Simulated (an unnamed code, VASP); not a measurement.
**WSe2: VASP beside the unnamed code**

File INCAR:

```
SYSTEM = WSe2
ALGO = Normal
EDIFF = 1E-6
ENCUT = 520
GGA = PS
ISIF = 2
ISMEAR = 0
LASPH = .True.
LCHARG = .True.
LELF = .True.
LREAL = .False.
LVHAR = .True.
LWAVE = .False.
NBANDS = 20
NELM = 80
PREC = Accurate
SIGMA = 0.05
```

Contents of KPOINTS:

```
k-points
0
Gamma
  12 12 2
  0 0 0
```

POSCAR

```
WSe2
1.0
    3.2702526784      0.0000000000      0.0000000000
   -1.6351263392      2.7188370204      0.0000000000
    0.0000000000      0.0000000000     16.6612169706
W Se
1 2
Direct
    0.0000000000      0.0000000000      0.0000000000
    0.3333333333      0.6666666667      0.1003992721
    0.3333333333      0.6666666667      0.8996007279
```

Input for the unnamed code:

```yaml
crystal:
  lattice:
    - [3.2702526784, 0.0, 0.0]
    - [-1.6351263392, 2.7188370204, 0.0]
    - [0.0, 0.0, 16.6612169706]
  atoms:
    - { symbol: W, position: [0.0, 0.0, 0.0] }
    - { symbol: Se, position: [0.3333333333, 0.6666666667, 0.1003992721] }
    - { symbol: Se, position: [0.3333333333, 0.6666666667, 0.8996007279] }
basis:
  ecutwfc: 420
kpoints:
  mp_grid: { grid: [12, 12, 2] }
hamiltonian:
  xc: pbesol
scf:
  occupations: { method: gaussian, width: 0.05 }
output:
  forces: true
  stress: true
  eigenvalues: true
```

Change from the starting cell: strain -0.0400 x Voigt [0, 1, 0, 0, 0, 0], atoms carried along.

Alike in both runs: task single point; functional PBEsol; k mesh 12 × 12 × 2; occupations gaussian, width 0.05 eV; no spin polarisation.

|  | VASP | unnamed code |
| --- | --- | --- |
| version | VASP 6.6.1 | unnamed code |
| potentials or method | VASP PAW PBE potentials, release 64 (W_sv, Se) | scalar-relativistic, plane waves, PAW |
| plane-wave cutoff (eV) | 520 | 420 |
| valence electrons in the cell | 26 | 46 |

|  | VASP | unnamed code | unnamed code less VASP |
| --- | --- | --- | --- |
| gap on the k mesh at the Fermi level (eV) | 1.66 | 1.66 | -0.001 |
| least direct gap on the mesh (eV) | 1.92 | 1.92 | +0.004 |
| rms of the force components (eV/Å) | 0.306 | 0.276 | -0.0296 |

VASP's potentials were made for PBE, not for PBEsol. Atom by atom the forces differ by 0.034 eV/Å (rms over components). The functional is the same, so the differences come from potentials, cutoffs and numerics. VASP's potentials hold 26 valence electrons a cell and the unnamed code's 46, so a difference there can come from the potentials and not from the codes.

Neither program's run includes spin-orbit coupling.

Run times:

|  | VASP | unnamed code |
| --- | --- | --- |
| wall time | not given | 44 s |
| run on | 1 core | 1 thread |
| processor | Intel Xeon 8259CL | Intel Xeon at 2.5 GHz (Skylake/Cascade Lake) |
| launch command | `mpirun -np 1 vasp_std > vasp.out` | `dft run input.yaml --threads 1 --pin off --max-ram 2560MiB --backend cpu --events-out ev --progress --plain --runs-dir out` |

Each time is that of a single run on a host shared with other jobs, which can slow it. A time includes anything else that the run computed. The unnamed code was a development build. These times show the scale of the cost.
